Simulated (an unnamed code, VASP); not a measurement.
# Pd in VASP and in the unnamed code

```
Pd
1.0
     0.00000    1.97099    1.97099
     1.97099    0.00000    1.97099
     1.97099    1.97099    0.00000
Pd
1
Cartesian
  0.0000 0.0000 0.0000
```

Alike in both runs: task single point; functional PBE; k mesh 18 × 18 × 18; occupations gaussian, width 0.05 eV; non-collinear spin, spin-orbit coupling.

|  | VASP | unnamed code |
| --- | --- | --- |
| version | VASP 6.6.1 | unnamed code |
| potentials or method | VASP PAW PBE potentials, release 64 (Pd) | plane waves, PAW |
| plane-wave cutoff (eV) | 500 | 420 |
| valence electrons in the cell | 10 | 18 |

```tsv
	VASP	unnamed code	unnamed code less VASP
pressure (GPa)	-0.1	0.1	+0.22
```

VASP's potentials hold 10 valence electrons a cell and the unnamed code's 18, so a difference there can come from the potentials and not from the codes.
